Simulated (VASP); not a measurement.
Input of a VASP 6.6.1 run:

INCAR

```
SYSTEM = ZrS2
PREC = Accurate
ENCUT = 520
EDIFF = 1E-6
ISMEAR = -1
SIGMA = 0.146
LREAL = Auto
LASPH = .TRUE.
NELM = 100
ALGO = Normal
ISIF = 2
LWAVE = .FALSE.
LCHARG = .TRUE.
GGA = PS
LELF = .TRUE.
LVHAR = .TRUE.
NBANDS = 114
```

The input KPOINTS:

```
regular mesh
0
G
  2 2 2
  0 0 0
```

Contents of POSCAR:

```
ZrS2
1.0
    0.0000000000      6.2294490000      6.2294490000
    6.2294490000      0.0000000000      6.2294490000
    6.2294490000      6.2294490000      0.0000000000
Zr S
8 16
Direct
    0.0105286198      0.0185884016     -0.0352356204
   -0.0394697027      0.0445661406      0.4908730291
    0.0064277756      0.4850904952     -0.0013796565
    0.0018463110      0.5185703423      0.5222539746
    0.5088579263     -0.0251350481      0.0099144403
    0.5338458506     -0.0166050802      0.4572132303
    0.4550692204      0.5034462117      0.0204189006
    0.5128978502      0.4619634899      0.5126589848
    0.1314592189      0.1324183728      0.1402685053
    0.3767811567      0.3780311870      0.3792038429
    0.0913356061      0.1854155159      0.5925743192
    0.4085227281      0.3562052599      0.8534888880
    0.0848360746      0.6390301935      0.1076136910
    0.3532941678      0.8636739782      0.3881062354
    0.1329857585      0.6299921550      0.6362866122
    0.3463051066      0.8779662535      0.8761604758
    0.6148787798      0.1511502863      0.1252208662
    0.8611284882      0.3986846991      0.3513708837
    0.5721986006      0.1116952719      0.6322832084
    0.9087709041      0.3570994802      0.8939935137
    0.6132027086      0.6589714435      0.0881320322
    0.8793861223      0.8934886537      0.3443851936
    0.6430726859      0.5843047274      0.6377881093
    0.8695006573      0.9260817450      0.8502342663
```

Potentials or basis: VASP PAW PBE potentials, release 64 (Zr_sv, S).

Command:

```sh
$ cat potpaw_PBE.64/Zr_sv/POTCAR potpaw_PBE.64/S/POTCAR > POTCAR
$ mpirun -np 1 vasp_std > vasp.out
```

Q: Predict the pressure.

A: 0.9 GPa.

Q: Estimate the band gap on the k mesh.

A: 0.46 eV, indirect (least direct gap 0.66 eV).

Q: What does it give for the largest force?

A: 2.892 eV/Å.

Stress tensor (GPa, compression positive):
```
 0.66  0.75  1.73
 0.75  0.48 -1.09
 1.73 -1.09  1.55
```

Caveat: the k points lie up to 0.44 Å⁻¹ apart; the PAW data sets were made with another functional, which shifts forces and pressure a little. A k mesh can miss the band edges.

Timing: the PBEsol single point behind this (24 atoms in its input) took 15 min (wall time) on one MPI rank of AMD EPYC 9R45 (Zen 5). The host was shared with other jobs.
